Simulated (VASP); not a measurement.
The system is Cu4Sn3.

```
Cu Sn
1.0
     6.49500   -3.75000    0.00000
     6.49500    3.75000    0.00000
     0.00000    0.00000    5.29000
Cu Sn
8 6
Direct
  0.00000 0.00000 0.00000
  0.00000 0.00000 0.50000
  0.33333 0.33333 0.50000
  0.33333 0.33333 0.00000
  0.66667 0.33333 0.75000
  0.33333 0.66667 0.25000
  0.66667 0.66667 0.00000
  0.66667 0.66667 0.50000
  0.00000 0.33334 0.75000
  0.66666 0.00000 0.75000
  0.33333 0.66667 0.75000
  0.00000 0.66666 0.25000
  0.33334 0.00000 0.25000
  0.66667 0.33333 0.25000
```

* Program: VASP 6.6.1
* Task: relaxation of cell and atoms
* Functional: PBE
* Potentials or basis: VASP PAW PBE potentials, release 64 (Cu, Sn_d)
* Cutoff: 600 eV
* k mesh: 3 × 3 × 3
* Occupations: gaussian, width 0.2 eV
* Spin: no spin polarisation

At the start: pressure 1.0 GPa; volume 18.41 Å³/atom.

**Question.** Where does the relaxation end?

**Answer.** Over 14 steps the energy falls by 76.0 meV/atom and the volume is 18.14 Å³/atom (-1.5 %); space group Cmcm (No. 63, to 0.1 Å) before and after.

Step by step:
```tsv
step	energy change (eV)	largest force (eV/Å)	pressure (GPa)	volume (Å³)
1	0.0000	1.6720	0.97	257.69
2	-0.6012	0.7464	-1.58	261.80
3	-0.6847	0.3372	-2.42	264.02
4	-0.8461	0.4366	0.47	253.26
5	-0.8489	0.4575	0.97	251.72
6	-0.9309	0.3953	0.59	252.15
7	-0.9627	0.3050	0.28	252.63
8	-1.0169	0.1590	-0.35	254.55
9	-1.0362	0.1657	-0.90	256.55
10	-1.0394	0.1630	1.04	250.91
11	-1.0495	0.1641	0.12	253.49
12	-1.0540	0.1252	0.08	253.60
13	-1.0601	0.1062	-0.01	253.92
14	-1.0639	0.0688	-0.02	253.94
```

Final structure:
```
Cu Sn
1.0
     6.49208   -3.74848    0.00000
     6.49208    3.74848    0.00000
     0.00000    0.00000    5.21759
Cu Sn
8 6
Direct
  0.00000 0.00000 0.00000
  0.00000 0.00000 0.50000
  0.34723 0.34723 0.50000
  0.34723 0.34723 0.00000
  0.68491 0.31509 0.75000
  0.31509 0.68491 0.25000
  0.65277 0.65277 0.00000
  0.65277 0.65277 0.50000
  0.03305 0.33596 0.75000
  0.66404 0.96695 0.75000
  0.30972 0.69028 0.75000
  0.96695 0.66404 0.25000
  0.33596 0.03305 0.25000
  0.69028 0.30972 0.25000
```

Caveat: the k points lie up to 0.40 Å⁻¹ apart in the final cell, too coarse for converged energies and pressures of a metal; the relaxation stopped at a loose force limit of 0.08 eV/Å, so its end isn't a converged minimum.

Cost: the PBE cell relaxation behind this (14 atoms in its input) took 50 min of wall time on one MPI rank of AMD EPYC 9R45 (Zen 5). Launch command: `mpirun -np 1 vasp_std > vasp.out`. The host was shared with other jobs.
